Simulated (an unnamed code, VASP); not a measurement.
Two plane-wave programs on Re

```
Re
1.0
     2.77482    0.00000    0.00000
    -1.38741    2.40307    0.00000
     0.00000    0.00000    4.48422
Re
2
Cartesian
  0.0000 1.5200 0.9996
  1.3874 0.8830 3.4847
```

Change from the starting cell: mode 4 frozen in at -0.121 Å and mode 6 at -0.082 Å (largest displacements).

Alike in both runs: task single point; functional PBE; k mesh 18 × 18 × 10; occupations gaussian, width 0.15 eV; no spin polarisation.

|  | VASP | unnamed code |
| --- | --- | --- |
| version | VASP 6.6.1 | unnamed code |
| potentials or method | VASP PAW PBE potentials, release 64 (Re_sv_GW) | scalar-relativistic, plane waves, PAW |
| plane-wave cutoff (eV) | 560 | 420 |
| valence electrons in the cell | 30 | 30 |

The unnamed code gave:

- gap on the k mesh at the Fermi level (eV): none
- pressure (GPa): 10.6
- traceless stress, the component that is largest in VASP (GPa): 6.19
- rms of the force components (eV/Å): 1.640

Question: What did VASP give for the same quantities?

Answer: gap on the k mesh at the Fermi level (eV): none; pressure (GPa): 9.1; traceless stress, the component that is largest in VASP (GPa): 6.21; rms of the force components (eV/Å): 1.645.

Atom by atom the forces differ by 0.006 eV/Å (rms over components). A gap of «none» marks a metal or a gap that the smearing closes. With one functional, cell and mesh, what is left measures potentials, basis and numerics.

Neither program's run includes spin-orbit coupling.

Run times:

- unnamed code: 23 s of wall time on 1 thread of an Arm Neoverse V1, started by `dft run input.yaml --threads 1 --pin off --max-ram 2048MiB --backend cpu --events-out ev --progress --plain --runs-dir out`.

Each run was timed once on a host shared with other jobs, which can slow it. A time includes anything else that the run computed. The unnamed code was a development build.
